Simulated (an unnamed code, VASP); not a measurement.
One calculation of ZnSe, two programs

```
Zn Se
1.0
     0.00000    2.83242    2.83242
     2.66927    0.00000    2.83242
     2.66927    2.83242    0.00000
Zn Se
1 1
Cartesian
  0.0000 0.0000 0.0000
  1.3346 1.4162 1.4162
```

Change from the starting cell: uniaxial_x strain -5.8%.

Alike in both runs: task single point; functional HSE06; k mesh 6 × 6 × 6; no spin polarisation.

```csv
,VASP,unnamed code
version,VASP 6.6.1,unnamed code
potentials or method,"VASP PAW PBE potentials, release 64 (Zn, Se)","plane waves, PAW"
plane-wave cutoff (eV),520,420
occupations,"gaussian, width 0.01 eV",fixed
valence electrons in the cell,18,28
```

```csv
,VASP,unnamed code,unnamed code less VASP
gap on the k mesh at the Fermi level (eV),2.53,2.54,+0.008
pressure (GPa),5.8,5.7,-0.04
"traceless stress, the component that is largest in VASP (GPa)",1.17,1.17,-0.001
```

VASP's potentials hold 18 valence electrons a cell and the unnamed code's 28, so a difference there can come from the potentials and not from the codes. The unnamed code's warnings: stress exchange threshold loose, stress scf threshold loose.
